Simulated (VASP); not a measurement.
# Tl (Im-3m) in VASP: settings compared

Tl is run at these levels: PBE, r2SCAN; tasks: single point.

Everything below comes from runs of VASP 6.6.1. Logs are shortened: lines on timing, memory, paths and dates and some standing lists are left out, and cuts for length are marked.

## (1) The cell of the first run

The structure is cubic, space group Im-3m (No. 229). The conventional cell has a = 3.912 Å, b = 3.912 Å, c = 3.912 Å, α = 90.00°, β = 90.00°, γ = 90.00°. Tl (site symmetry m-3m) has 14 Tl at 3.39 to 3.91 Å within 4.5 Å.

This isn't the form of Tl at room conditions, which is hcp.

## (2) Single point, PBE

INCAR

```
ALGO     = Fast           # electronic algorithm
EDIFF    = 1E-6           # SCF threshold, eV
ENCUT    = 520            # plane-wave cutoff, eV
GGA      = PE             # functional
ISIF     = 2              # what is computed and relaxed
ISMEAR   = -1             # smearing method
LASPH    = T              # aspherical terms in the spheres
LCHARG   = F              # write CHGCAR
LREAL    = F              # projectors in reciprocal space
LWAVE    = F              # write WAVECAR
NBANDS   = 12             # bands
NELM     = 60             # most SCF steps
PREC     = Accurate       # precision mode
SIGMA    = 0.05           # smearing width, eV
```

KPOINTS

```
k-points
0
Gamma
  12 12 12
```

POSCAR

```
Tl
1.0
   -1.9559951735      1.9559951735      1.9559951735
    1.9559951735     -1.9559951735      1.9559951735
    1.9559951735      1.9559951735     -1.9559951735
Tl
1
Direct
    0.0000000000      0.0000000000      0.0000000000
```

Potentials or basis: VASP PAW PBE potentials, release 64 (Tl_d).

Run with:

```bash
cat potpaw_PBE.64/Tl_d/POTCAR > POTCAR
mpirun -np 1 vasp_std > vasp.out
```

OUTCAR:

```text
EDIFF = 1E-6
   ENCUT = 520
   GGA = PE
   ISIF = 2
   ISMEAR = -1
   LASPH = T
   LREAL = F
   NELM = 60
   PREC = Accurate

 ion  position               nearest neighbor table
   1  0.000  0.000  0.000-

  LATTYP: Found a body centered cubic cell.
 ALAT       =     3.9119903470

  Lattice vectors:

 A1 = (  -1.9559951735,   1.9559951735,   1.9559951735)
 A2 = (   1.9559951735,  -1.9559951735,   1.9559951735)
 A3 = (   1.9559951735,   1.9559951735,  -1.9559951735)

Analysis of symmetry for initial positions (statically):
=====================================================================
 Subroutine PRICEL returns:
 Original cell was already a primitive cell.

 Routine SETGRP: Setting up the symmetry group for a
 body centered cubic supercell.

 Subroutine GETGRP returns: Found 48 space group operations
 (whereof 48 operations were pure point group operations)
 out of a pool of 48 trial point group operations.

The static configuration has the point symmetry O_h .

Analysis of symmetry for dynamics (positions and initial velocities):
=====================================================================
 Subroutine PRICEL returns:
 Original cell was already a primitive cell.

 Routine SETGRP: Setting up the symmetry group for a
 body centered cubic supercell.

 Subroutine GETGRP returns: Found 48 space group operations
 (whereof 48 operations were pure point group operations)
 out of a pool of 48 trial point group operations.

The dynamic configuration has the point symmetry O_h .

 Subroutine INISYM returns: Found 48 space group operations
 (whereof 48 operations are pure point group operations),
 and found     1 'primitive' translations

----------------------------------------------------------------------------------------

                                     Primitive cell

  volume of cell :      29.9339

  direct lattice vectors                    reciprocal lattice vectors
    -1.955995174  1.955995174  1.955995174     0.000000000  0.255624353  0.255624353
     1.955995174 -1.955995174  1.955995174     0.255624353  0.000000000  0.255624353
     1.955995174  1.955995174 -1.955995174     0.255624353  0.255624353  0.000000000

  length of vectors
     3.387883020  3.387883020  3.387883020     0.361507426  0.361507426  0.361507426

  position of ions in fractional coordinates (direct lattice)
     0.000000000  0.000000000  0.000000000

[... 81 lines left out ...]
   ISIF   =      2    stress and relaxation
   ISYM   =      2    0-nonsym 1-usesym 2-fastsym
   POTIM  = 0.5000    time-step for ionic-motion
   TEBEG  =    0.0;   TEEND  =   0.0 temperature during run
   PSTRESS=    0.0 pullay stress
   NELECT =      13.0000    total number of electrons
   NUPDOWN=      -1.0000    fix difference up-down
   EMIN   =  10.00;   EMAX   =-10.00  energy-range for DOS
   EFERMI =   0.00;   METHOD = LEGACY
   ISMEAR =    -1;   SIGMA  =   0.05  broadening in eV -4-tet -1-fermi 0-gaus
   EFERMI_NEDOS =   21; number of points for ismear=-14 and -15
   IALGO  =     68    algorithm
   IMIX   =      4    mixing-type and parameters
     AMIX     =   0.40;   BMIX     =  1.00
     AMIX_MAG =   1.60;   BMIX_MAG =  1.00
  volume/ion in A,a.u.               =      29.93       202.00
  Fermi-wavevector in a.u.,A,eV,Ry     =   1.239752  2.342792 20.911953  1.536985
  Thomas-Fermi vector in A             =   2.374222
   LORBIT       =      0    0 simple, 1 ext, 2 COOP (PROOUT), +10 PAW based schemes
   GGA     = PE    functional components
   LHFCALC =     F    Hartree Fock is set to
   AEXX    =    0.0000 exact exchange contribution
   IVDW    =     0    specifies the selected vdW correction
   LEPSILON=     F    determine dielectric tensor
   LRPA    =     F    only Hartree local field effects (RPA)
 non-spin polarized calculation
 RMM-DIIS sequential band-by-band and
  energy-cutoff  :      520.00
  volume of cell :       29.93
 maximum number of plane-waves:       821
 NGX is ok and might be reduce to    28

 number of electron      13.0000004 magnetization

 Free energy of the ion-electron system (eV)
  ---------------------------------------------------
  ext. energy  EPLUGINS =         0.00000000
  ---------------------------------------------------
  free energy    TOTEN  =        -2.21306393 eV

  energy without entropy =       -2.20682820  energy(sigma->0) =       -2.20994607

 E-fermi :   6.0701     XC(G=0):  -9.9665

 val. band max:        6.0139714934   @ k =   0.2500   0.2500   0.0000
 cond. band min:       6.0967182696   @ k =  -0.4167   0.4167   0.2500
 fundamental gap:      0.0827467762
 Fermi energy:         6.0700915352

 k-point     1 :       0.0000    0.0000    0.0000
  band No.  band energies     occupation
      1      -5.5106      2.00000
      2      -5.5106      2.00000
      3      -5.5106      2.00000
      4      -5.1243      2.00000
      5      -5.1243      2.00000
      6      -3.6330      2.00000
      7      16.4650      0.00000
      8      16.4650      0.00000
      9      16.4650      0.00000
     10      18.3402      0.00000
     11      18.3402      0.00000
     12      18.3402      0.00000
[... 331 lines left out ...]
 k-point    24 :       0.4167    0.0833    0.0833
  band No.  band energies     occupation
      1      -5.6463      2.00000
      2      -5.5765      2.00000
      3      -5.1418      2.00000
      4      -5.1226      2.00000
      5      -4.9620      2.00000
      6       1.2046      2.00000
      7       3.9639      2.00000
      8       9.9653      0.00000
      9      11.4980      0.00000
     10      18.2212      0.00000
     11      18.9695      0.00000
     12      22.4994      0.00000

 [... further k-points ...]

------------------------ aborting loop because EDIFF is reached ----------------------------------------

  FORCE on cell =-STRESS in cart. coord.  units (eV):
  Direction    XX          YY          ZZ          XY          YZ          ZX
  --------------------------------------------------------------------------------------
  -------------------------------------------------------------------------------------
  Total        0.2522119      0.2522119      0.2522119      0.0000000      0.0000000      0.0000000
  in kB       13.4993517     13.4993517     13.4993517      0.0000000      0.0000000      0.0000000
  external PRESSURE =      13.4993517 kB  Pullay stress =       0.0000000 kB

 VOLUME and BASIS-vectors are now :
 -----------------------------------------------------------------------------
  energy-cutoff  :      520.00
  volume of cell :       29.93
      direct lattice vectors                 reciprocal lattice vectors
    -1.955995174  1.955995174  1.955995174     0.000000000  0.255624353  0.255624353
     1.955995174 -1.955995174  1.955995174     0.255624353  0.000000000  0.255624353
     1.955995174  1.955995174 -1.955995174     0.255624353  0.255624353  0.000000000

 POSITION                                       TOTAL-FORCE (eV/Angst)
 -----------------------------------------------------------------------------------
      0.00000      0.00000      0.00000        -0.000000      0.000000     -0.000000
 -----------------------------------------------------------------------------------
    total drift:                               -0.000000     -0.000000     -0.000000

  FREE ENERGIE OF THE ION-ELECTRON SYSTEM (eV)
  ---------------------------------------------------
  free  energy   TOTEN  =        -2.2130639291 eV

  energy  without entropy=       -2.2068282028  energy(sigma->0) =       -2.20994607
```

stdout:

```text
POSCAR found type information on POSCAR Tl
 POSCAR found :  1 types and       1 ions
 scaLAPACK will be used
 LDA part: xc-table for (Slater+PW92), standard interpolation
 POSCAR, INCAR and KPOINTS ok, starting setup
 FFT: planning ... GRIDC
 FFT: planning ... GRID_SOFT
 FFT: planning ... GRID
 WAVECAR not read
 entering main loop
```

It took 13 s on 1 thread of Intel Xeon 6975P-C (Granite Rapids), shared host; peak memory 0.16 GiB.

What came out:

```
Free energy            : -2.2131 eV
Pressure               : 1.3 GPa
Band gap on the k mesh : zero (an odd number of electrons rules out a gap without spin polarisation)
```

Caveat: spin-orbit coupling is left out, which moves the levels of the heavy elements.

## (3) Single point, r2SCAN

This run uses another cell than the first one, of 28.42 Å³/atom.

POSCAR

```
Tl
1.0
   -1.9224459180      1.9224459180      1.9224459180
    1.9224459180     -1.9224459180      1.9224459180
    1.9224459180      1.9224459180     -1.9224459180
Tl
1
Direct
    0.0000000000      0.0000000000      0.0000000000
```

INCAR.step1

```
PREC = Accurate ; ENCUT = 520
ISMEAR = -1 ; SIGMA = 0.05
LREAL = False ; LASPH = True
NELM = 80 ; NBANDS = 12
GGA = PE ; ALGO = Normal
EDIFF = 1E-4 ; LWAVE = True
LCHARG = False
```

INCAR.step2

```
PREC = Accurate ; ENCUT = 520
EDIFF = 1E-6 ; ISMEAR = -1
SIGMA = 0.05 ; LREAL = False
LASPH = True ; NELM = 80
ALGO = Normal ; ISIF = 2
LWAVE = False ; LCHARG = False
METAGGA = R2SCAN ; LMIXTAU = True
NBANDS = 12 ; ISTART = 1
```

KPOINTS

```
Automatic mesh
0
Gamma
  10 10 10
```

Potentials or basis: VASP PAW PBE potentials, release 64 (Tl_d).

Run with:

```bash
cat potpaw_PBE.64/Tl_d/POTCAR > POTCAR
cp INCAR.step1 INCAR
mpirun -np 1 vasp_std > vasp.out
cp INCAR.step2 INCAR
mpirun -np 1 vasp_std > vasp.out
```

It took 36 s on 1 thread of Intel Xeon 6975P-C (Granite Rapids), shared host; peak memory 0.16 GiB.

The run converged. Its results:

```yaml
Free_energy: -53.1729 eV
Pressure: 2.0 GPa
Band_gap_on_the_k_mesh: zero (an odd number of electrons rules out a gap without spin polarisation)
```

Levels at points of the mesh, in eV from the Fermi level:
```tsv
k point	band 2	band 3	band 4	band 5	band 6	band 7	band 8	band 9	band 10	band 11
(0.00, 0.00, 0.00)	-12.21	-12.21	-11.76	-11.76	-10.45	11.27	11.27	11.27	13.13	13.13
(0.50, 0.00, 0.00)	-12.37	-11.79	-11.76	-11.46	-5.22	-2.76	6.07	7.58	10.80	11.94
(0.50, 0.50, 0.50)	-12.43	-11.53	-11.53	-11.53	-1.62	1.52	1.52	1.52	7.04	7.04
```

Caveat: the PAW data sets were made with another functional, which shifts forces and pressure a little; spin-orbit coupling is left out, which moves the levels of the heavy elements.

## (4) Single point, r2SCAN

POSCAR

```
Tl
1.0
   -1.9559951735      1.9559951735      1.9559951735
    1.9559951735     -1.9559951735      1.9559951735
    1.9559951735      1.9559951735     -1.9559951735
Tl
1
Direct
    0.0000000000      0.0000000000      0.0000000000
```

INCAR.step1

```
SYSTEM = Tl
ALGO = Normal
EDIFF = 1E-4
ENCUT = 520
GGA = PE
ISMEAR = -1
LASPH = .TRUE.
LCHARG = .FALSE.
LREAL = .FALSE.
LWAVE = .TRUE.
NBANDS = 12
NELM = 100
PREC = Accurate
SIGMA = 0.05
```

INCAR.step2

```
SYSTEM = Tl
ALGO = Normal
EDIFF = 1E-6
ENCUT = 520
ISIF = 2
ISMEAR = -1
ISTART = 1
LASPH = .TRUE.
LCHARG = .FALSE.
LMIXTAU = .TRUE.
LREAL = .FALSE.
LWAVE = .FALSE.
METAGGA = R2SCAN
NBANDS = 12
NELM = 100
PREC = Accurate
SIGMA = 0.05
```

KPOINTS

```
k-points
0
G
  10 10 10
  0 0 0
```

Run with:

```bash
cat potpaw_PBE.64/Tl_d/POTCAR > POTCAR
cp INCAR.step1 INCAR
mpirun -np 1 vasp_std > vasp.out
cp INCAR.step2 INCAR
mpirun -np 1 vasp_std > vasp.out
```

It took 35 s on 1 thread of Intel Xeon 6975P-C (Granite Rapids), shared host; peak memory 0.16 GiB.

It converged, with:

* Free energy: -53.1829 eV
* Pressure: 0.0 GPa
* Band gap on the k mesh: zero (an odd number of electrons rules out a gap without spin polarisation)

Levels at points of the mesh, in eV from the Fermi level:
```
           k point  band 2  band 3  band 4  band 5  band 6  band 7  band 8  band 9  band 10  band 11
(0.00, 0.00, 0.00)  -12.16  -12.16  -11.76  -11.76  -10.11   10.67   10.67   10.67    12.97    12.97
(0.50, 0.00, 0.00)  -12.28  -11.78  -11.76  -11.49   -5.28   -2.57    5.82    7.36    10.35    11.55
(0.50, 0.50, 0.50)  -12.33  -11.56  -11.56  -11.56   -1.96    1.51    1.51    1.51     6.83     6.83
```

Caveat: the PAW data sets were made with another functional, which shifts forces and pressure a little; spin-orbit coupling is left out, which moves the levels of the heavy elements.

## (5) Overview

| level | cell | k mesh | gap on the mesh (eV) | pressure (GPa) |
| --- | --- | --- | --- | --- |
| PBE | a = 3.388 Å, angles 109.5°, 1 atom | 12 × 12 × 12 | none | 1.3 |
| r2SCAN | a = 3.330 Å, angles 109.5°, 1 atom | 10 × 10 × 10 | none | 2.0 |
| r2SCAN | a = 3.388 Å, angles 109.5°, 1 atom | 10 × 10 × 10 | none | 0.0 |

Alike in all rows: task single point; potentials or basis VASP PAW PBE potentials, release 64 (Tl_d); no spin polarisation; cutoff (eV) 520; smearing fermi-dirac 0.05 eV.

Caveats: spin-orbit coupling is left out, which moves the levels of the heavy elements; the PAW data sets were made with another functional, which shifts forces and pressure a little (at least some runs).

Absolute energies hang on the potentials; compare differences alone.

The gap in the log of VASP goes by the Fermi energy; the results here count the filled bands.